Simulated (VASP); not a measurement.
Set up this calculation in VASP 6.6.1, as the native input.

```
Task                   : single point
Functional             : LDA
Potentials or basis    : VASP PAW LDA potentials, release 64 (Cu, C)
Cutoff                 : 520 eV
k mesh                 : 6 × 6 × 1
Occupations            : gaussian, width 0.1 eV
Spin                   : no spin polarisation
Dipole correction      : yes
Further INCAR settings : ALGO = Normal; EDIFF = 1e-07; NBANDS = 80
```

The structure of Cu12C lies in POSCAR:

```
Cu12C
1.0
    4.9761055516      0.0000000000      0.0000000000
   -2.4880527758      4.3094338196      0.0000000000
    0.0000000000      0.0000000000     19.5024151607
Cu C
12 1
Direct
    0.3333333333      0.1666666667      0.2051028022
    0.3333333333      0.6666666667      0.2051028022
    0.8333333333      0.1666666667      0.2051028022
    0.8333333333      0.6666666667      0.2051028022
    0.1666666667      0.3333333333      0.3077257135
    0.1666666667      0.8333333333      0.3077257135
    0.6666666667      0.3333333333      0.3077257135
    0.6666666667      0.8333333333      0.3077257135
    0.0000000000      0.0000000000      0.4103294435
    0.0000000000      0.5000000000      0.4103294435
    0.5000000000      0.0000000000      0.4103294435
    0.5000000000      0.5000000000      0.4103294435
    0.0000000000      0.0000000000      0.4969853775
```

The input as run:

INCAR

```
ALGO = Normal
DIPOL = 0.5 0.5 0.322
EDIFF = 1E-7
ENCUT = 520
IDIPOL = 3
ISIF = 2
ISMEAR = 0
LASPH = T
LCHARG = F
LDIPOL = T
LREAL = F
LWAVE = F
NBANDS = 80
NELM = 100
PREC = Accurate
SIGMA = 0.1
```

KPOINTS

```
k-points
0
Gamma
  6 6 1
```

Potentials or basis: VASP PAW LDA potentials, release 64 (Cu, C).

Launch:

```console
$ cat potpaw_LDA.64/Cu/POTCAR potpaw_LDA.64/C/POTCAR > POTCAR
$ mpirun -np 1 vasp_std > vasp.out
```

Results of the run:

The largest force is 0.816 eV/Å. The band gap on the k mesh is zero (bands 68 and 69 overlap by 0.15 eV).

It took 19 min on 1 thread of Intel(R) Xeon(R) Platinum 8488C (Sapphire Rapids), with other jobs on the host, peak memory 0.48 GiB.
